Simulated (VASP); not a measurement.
## Ca: single point with PBE

The system is Ca.

```
Ca
1.0
    -3.57394    3.57394    5.02663
     3.57394   -3.57394    5.02663
     3.57394    3.57394   -5.02663
Ca
6
Direct
  0.00000 0.00000 0.00000
  0.75000 0.25000 0.50000
  0.37500 0.62500 0.75000
  0.37500 0.12500 0.75000
  0.37500 0.62500 0.25000
  0.87500 0.62500 0.25000
```

```yaml
Program: VASP 6.6.1
Task: single point
Functional: PBE
Potentials_or_basis: VASP PAW PBE potentials, release 64 (Ca_sv)
Cutoff: 520 eV
k_mesh: 8 × 8 × 8
Occupations: gaussian, width 0.1 eV
Spin: no spin polarisation
Dipole_correction: no
Further_INCAR_settings: ALGO = Fast; EDIFF = 1e-06; NBANDS = 39
```

The pressure is 0.5 GPa and the band gap on the k mesh is zero (bands 30 and 31 overlap by 0.20 eV).

Levels at points of the mesh, in eV from the Fermi level:
```
           k point  band 26  band 27  band 28  band 29  band 30  band 31  band 32  band 33  band 34  band 35
(0.00, 0.00, 0.00)    -0.90    -0.43    -0.43    -0.43     0.11     0.11     0.13     0.15     0.15     0.15
(0.50, 0.00, 0.00)    -2.72    -0.70    -0.63    -0.61    -0.23    -0.08    -0.07     0.31     0.86     0.87
(0.50, 0.50, 0.00)    -2.50    -1.27    -1.27    -0.98    -0.98     0.61     0.61     0.62     0.62     1.06
(0.50, 0.50, 0.50)    -2.48    -1.29    -1.29    -1.00    -1.00     0.61     0.61     0.63     0.63     1.05
```

Wall time 12 min on 1 thread of AMD EPYC 9R45 96-Core Processor (Zen 5), with other jobs on the host, peak memory 0.63 GiB.
